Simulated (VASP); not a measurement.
## Al16HNO23 (a cell with a defect): single point with r2SCAN

System: Al16HNO23 (a cell with a defect).

```
Al O N H
1.0
     2.40394    1.38792    4.37421
    -4.80788    2.77583    8.74841
     0.00000   -5.55167    8.74841
Al O N H
16 23 1 1
Direct
  0.64564 0.32730 0.32468
  0.85892 0.42838 0.42352
  0.14975 0.07650 0.07459
  0.35008 0.17926 0.17784
  0.66106 0.32491 0.83119
  0.85261 0.43187 0.92933
  0.14468 0.07505 0.57517
  0.35189 0.17646 0.67499
  0.64208 0.82653 0.32536
  0.84639 0.93199 0.42514
  0.14534 0.57807 0.07472
  0.34961 0.68042 0.17633
  0.64482 0.82798 0.82495
  0.85179 0.92913 0.92684
  0.13914 0.58496 0.56748
  0.34583 0.67376 0.68097
  0.44157 0.03061 0.37581
  0.94247 0.12878 0.27801
  0.05506 0.37848 0.22294
  0.75152 0.22522 0.03047
  0.25362 0.27799 0.47169
  0.55392 0.47583 0.12671
  0.44381 0.03171 0.87490
  0.94621 0.12641 0.78038
  0.05970 0.37804 0.72261
  0.75020 0.22247 0.52735
  0.25250 0.28154 0.97396
  0.43976 0.53143 0.37367
  0.94167 0.62888 0.27750
  0.05229 0.87876 0.22294
  0.74786 0.72587 0.02871
  0.24106 0.78332 0.47157
  0.55435 0.97542 0.12566
  0.44480 0.53114 0.87869
  0.93588 0.63045 0.77963
  0.05462 0.87663 0.72345
  0.74041 0.72430 0.52864
  0.24798 0.78150 0.97338
  0.55385 0.97356 0.62591
  0.55676 0.46621 0.62914
  0.44964 0.37829 0.68777
```

```
Program                : VASP 6.6.1
Task                   : single point
Functional             : r2SCAN
Potentials or basis    : VASP PAW PBE potentials, release 64 (Al, O, N, H)
Cutoff                 : 520 eV
k mesh                 : 1 × 1 × 1, shifted
Occupations            : fermi-dirac, width 0.01 eV
Spin                   : collinear spin
Fixed moment           : 1 μB
Dipole correction      : no
Charge                 : -1
Further INCAR settings : LREAL = Auto; ALGO = Normal; EDIFF = 1e-07; NBANDS = 126; NELECT = 193.0
```

The largest force is 0.302 eV/Å and the net moment is 1.00 μB per cell. The valence electrons inside the program's atomic spheres are Al 0.70, 0.72, 0.71 (each value once); O 5.22, 5.21 (each value once); N 4.01; H 0.74.

Forces in eV/Å, atoms in the order of the input:
```
Al  -0.005 -0.003  0.042
Al   0.025  0.016 -0.048
Al  -0.011 -0.002  0.043
Al  -0.001  0.005 -0.040
Al   0.000  0.004  0.024
Al  -0.020 -0.011 -0.045
Al   0.003  0.009  0.030
Al   0.010 -0.005 -0.046
Al   0.000 -0.013  0.046
Al  -0.006  0.005 -0.039
Al   0.004  0.001  0.046
Al   0.012  0.001 -0.047
Al   0.010  0.000  0.033
Al   0.002  0.001 -0.038
Al   0.012 -0.009  0.037
Al  -0.012  0.010 -0.012
O    0.036  0.000  0.011
O    0.016  0.029  0.007
O   -0.020 -0.037  0.012
O   -0.019  0.048 -0.018
O    0.020 -0.028  0.003
O   -0.033  0.007  0.003
O    0.050 -0.009 -0.007
O    0.036  0.035  0.014
O   -0.057 -0.082 -0.052
O   -0.010  0.034 -0.010
O    0.010 -0.055  0.012
O    0.017  0.014 -0.018
O    0.026  0.041 -0.004
O   -0.011 -0.030  0.004
O   -0.019  0.035  0.000
O    0.007 -0.023 -0.034
O   -0.038 -0.008 -0.007
O    0.034 -0.027  0.006
O    0.019  0.014  0.025
O   -0.033 -0.037  0.000
O   -0.002  0.045  0.011
O    0.018 -0.027 -0.001
O   -0.050  0.005  0.012
N   -0.020 -0.153 -0.182
H    0.003  0.198  0.228
```

It took 8.5 min on 1 thread of Intel(R) Xeon(R) 6975P-C (Granite Rapids) (shared host), peak memory 0.89 GiB.

Caveat: the k points lie up to 1.22 Å⁻¹ apart, too coarse for converged energies, forces and pressures; the cell carries a net charge on a neutralising background, which shifts energy and pressure; the PAW data sets were made with another functional, which shifts forces and pressure a little; the total moment is fixed, so each spin has its own Fermi level and the state may be an excited one.
